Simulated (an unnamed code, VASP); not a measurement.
Two plane-wave programs on C

The input INCAR:

```
SYSTEM = C
ALGO = Normal
EDIFF = 1E-6
ENCUT = 520
GGA = PE
ISIF = 2
ISMEAR = 0
IVDW = 12
LASPH = .TRUE.
LCHARG = .FALSE.
LREAL = .FALSE.
LWAVE = .FALSE.
NBANDS = 11
NELM = 60
PREC = Accurate
SIGMA = 0.03
```

KPOINTS

```
k-points
0
G
  18 18 18
  0 0 0
```

The input POSCAR:

```
C
1.0
    0.0000000000      2.5021296810      3.3209824869
    1.2048817905      0.0000000000      3.3209824869
    1.2048817905      2.5021296810      0.0000000000
C
2
Direct
    0.1666966007      0.8333033993      0.1666966007
    0.8333033993      0.1666966007      0.8333033993
```

Input for the unnamed code:

```yaml
crystal:
  lattice:
    - [0.0, 2.502129681, 3.3209824869]
    - [1.2048817905, 0.0, 3.3209824869]
    - [1.2048817905, 2.502129681, 0.0]
  atoms:
    - { symbol: C, position: [0.1666966007, 0.8333033993, 0.1666966007] }
    - { symbol: C, position: [0.8333033993, 0.1666966007, 0.8333033993] }
basis:
  ecutwfc: 520.0
kpoints:
  mp_grid: { grid: [18, 18, 18] }
hamiltonian:
  xc: pbe
  pseudopotentials: { kind: paw, paw: { folder: soft_1 } }
  dispersion: d3bj
scf:
  occupations: { method: gaussian, width: 0.03 }
output:
  forces: true
  stress: true
  eigenvalues: true
```

Change from the starting cell: volume 10.012 Å^3 an atom, stretch along b over the lengths across it, relative to the relaxed cell 1.1996.

Alike in both runs: task single point; functional PBE; dispersion D3(BJ); k mesh 18 × 18 × 18; occupations gaussian, width 0.03 eV; no spin polarisation.

|  | VASP | unnamed code |
| --- | --- | --- |
| version | VASP 6.6.1 | unnamed code |
| potentials or method | VASP PAW PBE potentials, release 64 (C) | scalar-relativistic, plane waves, PAW |
| plane-wave cutoff (eV) | 520 | 520 |
| valence electrons in the cell | 8 | 8 |

VASP gave:

```
gap on the k mesh at the Fermi level (eV) : 0.23
least direct gap on the mesh (eV)         : 0.23
rms of the force components (eV/Å)        : 0.705
```

Question: What did the unnamed code give for the same quantities?

Answer: gap on the k mesh at the Fermi level (eV): 0.24; least direct gap on the mesh (eV): 0.24; rms of the force components (eV/Å): 0.729.

Atom by atom the forces differ by 0.023 eV/Å (rms over components).

Run times:

- unnamed code: 4.8 s of wall time on 1 thread of an AMD EPYC 9R45 (Zen 5), started by `dft run input.yaml --threads 1 --pin off --max-ram 2048MiB --backend cpu --events-out ev --progress --plain --runs-dir out`.

Each run was timed once on a host shared with other jobs, which can slow it. A run may also have computed things that aren't shown. The unnamed code was a development build. These times show the scale of the cost.
